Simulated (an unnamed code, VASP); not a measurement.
## MgO in VASP and in the unnamed code

```
Mg O
1.0
     0.00000    2.10211    2.10211
     2.10211    0.00000    2.10211
     2.10211    2.10211    0.00000
Mg O
1 1
Direct
  0.02973 0.97027 0.02973
  0.50000 0.50000 0.50000
```

Change from the starting cell: all Mg atoms moved +0.125 Å, as atom 1 along Cartesian [0 1 0].

Alike in both runs: task single point; functional r2SCAN; k mesh 10 × 10 × 10; occupations gaussian, width 0.05 eV; no spin polarisation.

|  | VASP | unnamed code |
| --- | --- | --- |
| version | VASP 6.6.1 | unnamed code |
| potentials or method | VASP PAW PBE potentials, release 64 (Mg_sv, O) | scalar-relativistic, plane waves, PAW |
| plane-wave cutoff (eV) | 920 | 500 |
| valence electrons in the cell | 16 | 16 |

|  | VASP | unnamed code | unnamed code less VASP |
| --- | --- | --- | --- |
| gap on the k mesh at the Fermi level (eV) | 5.69 | 5.68 | -0.016 |
| least direct gap on the mesh (eV) | 5.69 | 5.68 | -0.016 |
| pressure (GPa) | 2.1 | 1.6 | -0.52 |
| traceless stress, the component that is largest in VASP (GPa) | 4.06 | 3.93 | -0.125 |
| rms of the force components (eV/Å) | 0.475 | 0.452 | -0.0226 |

VASP's potentials were made for PBE, not for r2SCAN. Atom by atom the forces differ by 0.023 eV/Å (rms over components). With one functional, cell and mesh, what is left measures potentials, basis and numerics.

How long it took:

|  | VASP | unnamed code |
| --- | --- | --- |
| wall time | not given | 7.2 s |
| run on | 1 core | 1 thread |
| processor | AMD EPYC 7R13 (Zen 3) | Arm Neoverse V1 |
| launch command | `mpirun -np 1 vasp_std > vasp.out` | `dft run input.yaml --threads 1 --pin off --max-ram 2560MiB --backend cpu --events-out ev --progress --plain --runs-dir out` |

Each time is that of a single run on a shared host, so it is rough. A time includes anything else that the run computed. The unnamed code was a development build.
